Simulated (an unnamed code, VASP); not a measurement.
**TaO2: VASP beside the unnamed code**

```xyz
3
Lattice="2.9660 0.0000 0.0000 -1.4830 2.5686 0.0000 0.0000 0.0000 32.0000" Properties=species:S:1:pos:R:3 pbc="T T T"
Ta    0.0000    0.0000   16.0000
O     0.0000    1.7124   17.2445
O     0.0000    1.7124   14.7555
```

Alike in both runs: task single point; functional PBE; dispersion D3(BJ); k mesh 18 × 18 × 1; occupations gaussian, width 0.1 eV; no spin polarisation.

```csv
,VASP,unnamed code
version,VASP 6.6.1,unnamed code
potentials or method,"VASP PAW PBE potentials, release 64 (Ta_pv, O), cutoff 520 eV","scalar-relativistic, plane waves, PAW"
valence electrons in the cell,23,25
```

```tsv
	VASP	unnamed code	unnamed code less VASP
gap on the k mesh at the Fermi level (eV)	none	none	-
rms of the force components (eV/Å)	0.654	0.696	+0.0423
```

Atom by atom the forces differ by 0.042 eV/Å (rms over components). A gap of «none» marks a metal or a gap that the smearing closes. VASP's potentials hold 23 valence electrons a cell and the unnamed code's 25, so a difference there can come from the potentials and not from the codes.

Spin-orbit coupling is off throughout.

Cost of the runs:

- unnamed code: 13 s of wall time on 1 thread of an Arm Neoverse V2, started by `dft run input.yaml --threads 1 --pin off --max-ram 3072MiB --backend cpu --events-out ev --progress --plain --runs-dir out`.

Each time is that of a single run on a host shared with other jobs, which can slow it. A time includes anything else that the run computed. The unnamed code was a development build. These times show the scale of the cost.
